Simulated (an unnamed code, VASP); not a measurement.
## Two plane-wave programs on InGa3N

INCAR

```
SYSTEM = InGa3N
PREC     = Accurate       ! precision mode
ENCUT    = 600            ! plane-wave cutoff, eV
EDIFF    = 1E-6           ! SCF threshold, eV
ISMEAR   = 0              ! smearing method
SIGMA    = 0.0574         ! smearing width, eV
LREAL    = .FALSE.        ! projectors in reciprocal space
LASPH    = .TRUE.         ! aspherical terms in the spheres
NELM     = 120            ! most SCF steps
ALGO     = Normal         ! electronic algorithm
ISIF     = 2              ! what is computed and relaxed
LWAVE    = .FALSE.        ! write WAVECAR
LCHARG   = .FALSE.        ! write CHGCAR
GGA      = PE             ! functional
NBANDS   = 36             ! bands
GGA_COMPAT= .FALSE.
```

KPOINTS

```
regular mesh
0
G
  6 6 6
  0 0 0
```

File POSCAR:

```
InGa3N
1.0
    4.4726650000      0.0000000000      0.0000000000
    0.0000000000      4.4726650000      0.0000000000
    0.0000000000      0.0000000000      4.4726650000
Ga N In
3 1 1
Direct
    0.5000000000      0.5000000000      0.0000000000
    0.0000000000      0.5000000000      0.5000000000
    0.5000000000      0.0000000000      0.5000000000
    0.5000000000      0.5000000000      0.5000000000
    0.0000000000      0.0000000000      0.0000000000
```

Input for the unnamed code:

```yaml
crystal:
  lattice:
    - [4.472665, 0.0, 0.0]
    - [0.0, 4.472665, 0.0]
    - [0.0, 0.0, 4.472665]
  atoms:
    - { symbol: Ga, position: [0.5, 0.5, 0.0] }
    - { symbol: Ga, position: [0.0, 0.5, 0.5] }
    - { symbol: Ga, position: [0.5, 0.0, 0.5] }
    - { symbol: "N", position: [0.5, 0.5, 0.5] }
    - { symbol: In, position: [0.0, 0.0, 0.0] }
  symmetry: { tolerance: 0.0003 }
kpoints:
  mp_grid: { grid: [6, 6, 6], shift: [0, 0, 0] }
  band_path:
    path:
      - [0.0, 0.0, 0.0]
      - [0.0, 0.5, 0.0]
      - [0.5, 0.5, 0.0]
      - [0.0, 0.0, 0.0]
      - [0.5, 0.5, 0.5]
      - [0.0, 0.5, 0.0]
      - [0.5, 0.5, 0.5]
      - [0.5, 0.5, 0.0]
    npoints: 8
magnetization:
  spin_polarized: false
scf:
  occupations: { method: gaussian, width: 0.0574 }
  lower_state_search: "off"
  max_iter: 200
hamiltonian:
  pseudopotentials: { kind: paw }
  xc: pbe
basis:
  ecutwfc: 420
  fft_grid_basis: typed
output:
  forces: true
  stress: true
  eigenvalues: true
  bader: true
  populations: true
  elf: true
  write_potential: true
  volumetric_format: npy
  dos:
    e_range: [-12, 8]
    de: 0.05
    projected: { site_lists: { Ga: [Ga], In: [In], "N": ["N"] } }
checkpoint:
  read: saved_state
```

Alike in both runs: task single point; functional PBE; k mesh 6 × 6 × 6; occupations gaussian, width 0.0574 eV; no spin polarisation.

|  | VASP | unnamed code |
| --- | --- | --- |
| version | VASP 6.6.1 | unnamed code |
| potentials or method | VASP PAW PBE potentials, release 64 (Ga_d, N, In_d), cutoff 600 eV | PAW plane waves |
| valence electrons in the cell | 57 | 57 |

|  | VASP | unnamed code | unnamed code less VASP |
| --- | --- | --- | --- |
| pressure (GPa) | -0.7 | -0.7 | -0.03 |
